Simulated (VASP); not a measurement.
A run of VASP 6.6.1:

Contents of INCAR:

```
PREC = Accurate
ENCUT = 600
EDIFF = 1E-6
ISMEAR = 0
SIGMA = 0.1
LREAL = False
LASPH = True
NELM = 100
ALGO = Normal
ISIF = 3
LWAVE = False
LCHARG = False
GGA = PE
IBRION = 2
NSW = 90
EDIFFG = -0.04
```

Contents of KPOINTS:

```
Automatic mesh
0
Gamma
  3 3 3
```

The input POSCAR:

```
Sn3O2
1.0
    3.1000121870      1.7897928706      5.6424877111
   -3.1000121870      1.7897928706      5.6424877111
    0.0000000000     -3.5795857414      5.6424877111
Sn O
6 4
Direct
    0.0562500000      0.4437500000      0.7500000000
    0.7500000000      0.0562500000      0.4437500000
    0.4437500000      0.7500000000      0.0562500000
    0.9437500000      0.5562500000      0.2500000000
    0.2500000000      0.9437500000      0.5562500000
    0.5562500000      0.2500000000      0.9437500000
    0.8521800000      0.8521800000      0.8521800000
    0.6478200000      0.6478200000      0.6478200000
    0.1478200000      0.1478200000      0.1478200000
    0.3521800000      0.3521800000      0.3521800000
```

Potentials or basis: VASP PAW PBE potentials, release 64 (Sn_d, O).

Command:

```sh
$ cat potpaw_PBE.64/Sn_d/POTCAR potpaw_PBE.64/O/POTCAR > POTCAR
$ mpirun -np 1 vasp_std > vasp.out
```

Hardware: 1 thread of Intel(R) Xeon(R) 6975P-C (Granite Rapids), on a shared host.

Question: Estimate the wall time of this run.

Answer: Wall time 28 min on 1 thread of Intel(R) Xeon(R) 6975P-C (Granite Rapids), with other jobs on the host, peak memory 0.44 GiB. Counts: scf iterations 320, k points 6, ion steps 33.
